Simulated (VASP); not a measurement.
Set up this calculation in VASP 6.6.1, as the native input.

```
Task                   : single point
Functional             : PBEsol
Dispersion             : D3(BJ)
Potentials or basis    : VASP PAW PBE potentials, release 64 (Mg)
Cutoff                 : 600 eV
k mesh                 : 15 × 15 × 8
Occupations            : gaussian, width 0.1 eV
Spin                   : no spin polarisation
Dipole correction      : no
Further INCAR settings : ALGO = Normal; EDIFF = 1e-06; NBANDS = 9
```

The structure of Mg lies in POSCAR:

```
Mg
1.0
    3.1320897922      0.0000000000      0.0000000000
   -1.5660448961      2.7124693270      0.0000000000
    0.0000000000      0.0000000000      5.0188826029
Mg
2
Direct
    0.3333333333      0.6666666667      0.2500000000
    0.6666666667      0.3333333333      0.7500000000
```

The input as run:

INCAR

```
SYSTEM = Mg
ALGO = Normal ; EDIFF = 1E-6
ENCUT = 600 ; GGA = PS
GGA_COMPAT = .FALSE. ; ISIF = 2
ISMEAR = 0 ; IVDW = 12
LASPH = .TRUE. ; LCHARG = .FALSE.
LREAL = .FALSE. ; LWAVE = .FALSE.
NBANDS = 9 ; NELM = 120
PREC = Accurate ; SIGMA = 0.1
```

KPOINTS

```
k-points
0
G
  15 15 8
  0 0 0
```

Potentials or basis: VASP PAW PBE potentials, release 64 (Mg).

Run with:

```console
$ cat potpaw_PBE.64/Mg/POTCAR > POTCAR
$ mpirun -np 1 vasp_std > vasp.out
```

Results of the run:

```yaml
Pressure: 0.0 GPa
Band_gap_on_the_k_mesh: zero (bands 2 and 3 overlap by 2.01 eV)
Dispersion_energy_per_atom: -0.282 eV
```

Caveat: the PAW data sets were made with another functional, which shifts forces and pressure a little.

Run time: 38 s on 1 thread of Intel Xeon 8481C (shared host), peak memory 0.23 GiB.
